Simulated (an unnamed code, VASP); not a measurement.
# AsP in VASP and in the unnamed code

```
P As
1.0
     3.61000    0.00000    0.00000
    -1.80500    3.12635    0.00000
     0.00000    0.00000   28.00000
P As
1 1
Direct
  0.33333 0.66667 0.50000
  0.66667 0.33333 0.50000
```

Alike in both runs: task single point; functional PBE; dispersion D3(BJ); k mesh 9 × 9 × 1; occupations gaussian, width 0.02 eV; no spin polarisation.

|  | VASP | unnamed code |
| --- | --- | --- |
| version | VASP 6.6.1 | unnamed code |
| potentials or method | VASP PAW PBE potentials, release 64 (P, As) | scalar-relativistic, plane waves, PAW |
| plane-wave cutoff (eV) | 400 | 420 |
| valence electrons in the cell | 10 | 20 |

|  | VASP | unnamed code | unnamed code less VASP |
| --- | --- | --- | --- |
| gap on the k mesh at the Fermi level (eV) | none | none | - |
| work function, face that differs most (eV) | 4.35 | 4.37 | +0.016 |

A gap of «none» marks a metal or a gap that the smearing closes. VASP's potentials hold 10 valence electrons a cell and the unnamed code's 20, so a difference there can come from the potentials and not from the codes.

Run times:

- unnamed code: 3.8 s of wall time on 1 thread of an Intel Xeon Platinum 8559C (Emerald Rapids), started by `dft run input.yaml --threads 1 --pin off --max-ram 3072MiB --backend cpu --events-out ev --progress --plain --runs-dir out`.

Each time is that of a single run on a host shared with other jobs, which can slow it. A run may also have computed things that aren't shown. The unnamed code was a development build.
